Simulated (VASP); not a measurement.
# BiN (P-6m2) in VASP: notebook, part 2 of 2

VASP 6.6.1. Earlier steps stand in the parts before.

## (4) Relaxation of cell and atoms, PBE

This run uses another cell than the first one, of 17.31 Å³/atom.

INCAR

```
  ALGO = Normal
  EDIFF = 1E-7
  EDIFFG = -0.01
  ENCUT = 600
  GGA = PE
  IBRION = 2
  ISIF = 3
  ISMEAR = 0
  LASPH = T
  LCHARG = F
  LREAL = F
  LWAVE = F
  NELM = 80
  NSW = 100
  PREC = Accurate
  SIGMA = 0.1
```

KPOINTS

```
k-points
0
Gamma
  18 18 16
```

POSCAR

```
BiN
1.0
    3.4936461920      0.0000000000      0.0000000000
   -1.7468230960      3.0255863541      0.0000000000
    0.0000000000      0.0000000000      3.2745571471
Bi N
1 1
Direct
    0.0000000000      0.0000000000      0.5000000000
    0.6666666667      0.3333333333      0.0000000000
```

Potentials or basis: VASP PAW PBE potentials, release 64 (Bi_d, N).

Started as:

```console
cat potpaw_PBE.64/Bi_d/POTCAR potpaw_PBE.64/N/POTCAR > POTCAR
mpirun -np 1 vasp_std > vasp.out
```

OUTCAR:

```text
EDIFF = 1E-7
   EDIFFG = -0.01
   ENCUT = 600
   GGA = PE
   IBRION = 2
   ISIF = 3
   ISMEAR = 0
   LASPH = T
   LREAL = F
   NELM = 80
   NSW = 100
   PREC = Accurate

 ion  position               nearest neighbor table
   1  0.000  0.000  0.500-   2 2.60   2 2.60   2 2.60   2 2.60   2 2.60   2 2.60
   2  0.667  0.333  0.000-   1 2.60   1 2.60   1 2.60   1 2.60   1 2.60   1 2.60

  LATTYP: Found a hexagonal cell.
 ALAT       =     3.4936461920
 C/A-ratio  =     0.9372892866

  Lattice vectors:

 A1 = (   3.4936461920,   0.0000000000,   0.0000000000)
 A2 = (  -1.7468230960,   3.0255863541,   0.0000000000)
 A3 = (   0.0000000000,   0.0000000000,   3.2745571471)

Analysis of symmetry for initial positions (statically):
=====================================================================
 Subroutine PRICEL returns:
 Original cell was already a primitive cell.

 Routine SETGRP: Setting up the symmetry group for a
 hexagonal supercell.

 Subroutine GETGRP returns: Found 12 space group operations
 (whereof 12 operations were pure point group operations)
 out of a pool of 24 trial point group operations.

The static configuration has the point symmetry D_3h.

Analysis of symmetry for dynamics (positions and initial velocities):
=====================================================================
 Subroutine PRICEL returns:
 Original cell was already a primitive cell.

 Routine SETGRP: Setting up the symmetry group for a
 hexagonal supercell.

 Subroutine GETGRP returns: Found 12 space group operations
 (whereof 12 operations were pure point group operations)
 out of a pool of 24 trial point group operations.

The dynamic configuration has the point symmetry D_3h.

 Subroutine INISYM returns: Found 12 space group operations
 (whereof 12 operations are pure point group operations),
[... 135 lines left out ...]

--------------------------------------- Ionic step        1  -------------------------------------------

 number of electron      20.0000004 magnetization

 Free energy of the ion-electron system (eV)
  ---------------------------------------------------
  ext. energy  EPLUGINS =         0.00000000
  ---------------------------------------------------
  free energy    TOTEN  =       -10.25628283 eV

  energy without entropy =      -10.25254440  energy(sigma->0) =      -10.25441361

------------------------ aborting loop because EDIFF is reached ----------------------------------------

  FORCE on cell =-STRESS in cart. coord.  units (eV):
  Direction    XX          YY          ZZ          XY          YZ          ZX
  --------------------------------------------------------------------------------------
  -------------------------------------------------------------------------------------
  Total       -0.0982166     -0.0982166     -0.1700744      0.0000000     -0.0000000      0.0000000
  in kB       -4.5462607     -4.5462607     -7.8724255      0.0000000     -0.0000000      0.0000000
  external PRESSURE =      -5.6549823 kB  Pullay stress =       0.0000000 kB
[... 59 lines left out ...]
--------------------------------------- Ionic step        3  -------------------------------------------

 number of electron      20.0000003 magnetization

 Free energy of the ion-electron system (eV)
  ---------------------------------------------------
  ext. energy  EPLUGINS =         0.00000000
  ---------------------------------------------------
  free energy    TOTEN  =       -10.25660140 eV

  energy without entropy =      -10.25290520  energy(sigma->0) =      -10.25475330

 E-fermi :   8.3838     XC(G=0): -11.1527

 val. band max:        8.3771327736   @ k =   0.3333   0.2778   0.1250
 cond. band min:       8.4091841964   @ k =   0.2222   0.2222   0.1250
 fundamental gap:      0.0320514229
 Fermi energy:         8.3837609355

 k-point     1 :       0.0000    0.0000    0.0000
  band No.  band energies     occupation
      1     -14.8407      2.00000
      2     -14.7040      2.00000
      3     -14.7040      2.00000
      4     -14.5211      2.00000
      5     -14.5211      2.00000
      6      -7.7260      2.00000
      7       0.6320      2.00000
      8       5.8962      2.00000
      9       6.8231      2.00000
     10       6.8231      2.00000
     11      12.9432      0.00000
     12      12.9432      0.00000
     13      15.6899      0.00000
     14      15.8088      0.00000
[... 377 lines left out ...]
      1     -14.7941      2.00000
      2     -14.6965      2.00000
      3     -14.5847      2.00000
      4     -14.5680      2.00000
      5     -14.5405      2.00000
      6      -5.4598      2.00000
      7      -2.4181      2.00000
      8       4.2170      2.00000
      9       7.0164      2.00000
     10       7.2832      2.00000
     11      10.1086      0.00000
     12      13.2064      0.00000
     13      13.8623      0.00000
     14      16.5221      0.00000

 [... further k-points ...]

------------------------ aborting loop because EDIFF is reached ----------------------------------------

  FORCE on cell =-STRESS in cart. coord.  units (eV):
  Direction    XX          YY          ZZ          XY          YZ          ZX
  --------------------------------------------------------------------------------------
  -------------------------------------------------------------------------------------
  Total       -0.0057003     -0.0057003      0.0075972      0.0000000      0.0000000     -0.0000000
  in kB       -0.2651338     -0.2651338      0.3533599      0.0000000      0.0000000     -0.0000000
  external PRESSURE =      -0.0589692 kB  Pullay stress =       0.0000000 kB
[... 17 lines left out ...]
  FREE ENERGIE OF THE ION-ELECTRON SYSTEM (eV)
  ---------------------------------------------------
  free  energy   TOTEN  =       -10.2566013980 eV

  energy  without entropy=      -10.2529051975  energy(sigma->0) =      -10.25475330

 reached required accuracy - stopping structural energy minimisation
```

OSZICAR:

```text
N       E                     dE             d eps       ncg     rms          rms(c)
DAV:   1     0.172319026425E+03    0.17232E+03   -0.12242E+04  9342   0.197E+03
DAV:   2     0.228136502158E+01   -0.17004E+03   -0.16621E+03 10206   0.440E+02
DAV:   3    -0.121097781304E+02   -0.14391E+02   -0.13949E+02 11520   0.123E+02
DAV:   4    -0.124439440475E+02   -0.33417E+00   -0.33381E+00 10530   0.214E+01
[... 27 lines left out ...]
DAV:   4    -0.102566028523E+02    0.38793E-04   -0.25080E-04 11162   0.177E-01    0.115E-02
DAV:   5    -0.102566019497E+02    0.90260E-06   -0.27761E-05  9432   0.471E-02    0.433E-03
DAV:   6    -0.102566016596E+02    0.29013E-06   -0.20481E-06 13776   0.220E-02    0.281E-03
DAV:   7    -0.102566014537E+02    0.20590E-06   -0.16827E-07  5728   0.560E-03    0.285E-04
DAV:   8    -0.102566013980E+02    0.55764E-07   -0.54264E-08  4710   0.453E-03
   3 F= -.10256601E+02 E0= -.10254753E+02  d E =-.318571E-03
```

It took 2.8 min on 1 thread of Intel Xeon 6975P-C (Granite Rapids), shared host; peak memory 0.33 GiB.

Results:

- Free energy: -10.2566 eV
- Relaxed volume: 17.22 Å³/atom
- Relaxed cell: a = 3.489 Å, b = 3.489 Å, c = 3.267 Å, α = 90.00°, β = 90.00°, γ = 120.00°
- Space group after relaxing (to 0.1 Å): P-6m2 (No. 187)
- Energy gained by relaxing: 0.2 meV/atom
- Ionic steps: 3
- Pressure after relaxing: 0.0 GPa
- Band gap on the k mesh: zero (bands 10 and 11 overlap by 2.53 eV)

Step by step:
| step | energy change (eV) | largest force (eV/Å) | pressure (GPa) | volume (Å³) |
| --- | --- | --- | --- | --- |
| 1 | 0.0000 | 0.0000 | -0.57 | 34.61 |
| 2 | -0.0001 | 0.0000 | 0.47 | 34.31 |
| 3 | -0.0003 | 0.0000 | -0.01 | 34.45 |

Final structure:
```yaml
crystal:
  lattice:
    - [3.48913, 0.00000, 0.00000]
    - [-1.74457, 3.02168, 0.00000]
    - [0.00000, 0.00000, 3.26723]
  atoms:
    - { symbol: Bi, position: [0.00000, 0.00000, 0.50000] }
    - { symbol: N, position: [0.66667, 0.33333, 0.00000] }
```

Levels at points of the mesh, in eV from the Fermi level:
```
           k point  band 6  band 7  band 8  band 9  band 10  band 11  band 12  band 13  band 14
(0.00, 0.00, 0.00)  -16.11   -7.75   -2.49   -1.56    -1.56     4.56     4.56     7.31     7.43
(0.50, 0.00, 0.00)  -13.80  -10.95   -3.09   -2.60    -1.09     1.73     5.42     5.79     7.05
(0.00, 0.00, 0.50)  -13.67  -12.03   -0.89   -0.89    -0.07     0.65     5.41     5.41    10.91
(0.50, 0.00, 0.50)  -12.55   -9.35   -5.37   -5.20    -1.20     2.57     2.62     3.09     8.59
```

Caveat: spin-orbit coupling is left out, which moves the levels of the heavy elements.

## (5) Overview

| task | cell | k mesh | cutoff (eV) | gap on the mesh (eV) | pressure (GPa) | relaxed volume (Å³/atom) |
| --- | --- | --- | --- | --- | --- | --- |
| relaxation of cell and atoms | relaxed from a = 3.464, b = 3.464, c = 3.301 Å, angles 90.0, 90.0, 120.0°, 2 atoms | 6 × 6 × 6 | 600 | none | 0.3 | 17.22 |
| single point | a = 3.489, b = 3.489, c = 3.268 Å, angles 90.0, 90.0, 120.0°, 2 atoms | 18 × 18 × 16 | 520 | none | 0.0 | - |
| relaxation of cell and atoms | relaxed from a = 3.494, b = 3.494, c = 3.275 Å, angles 90.0, 90.0, 120.0°, 2 atoms | 18 × 18 × 16 | 600 | none | 0.0 | 17.22 |

Alike in all rows: level PBE; potentials or basis VASP PAW PBE potentials, release 64 (Bi_d, N); no spin polarisation; smearing gaussian 0.1 eV.

Caveats: spin-orbit coupling is left out, which moves the levels of the heavy elements.

Absolute energies hang on the potentials; compare differences alone.

The gap in the log of VASP goes by the Fermi energy; the results here count the filled bands.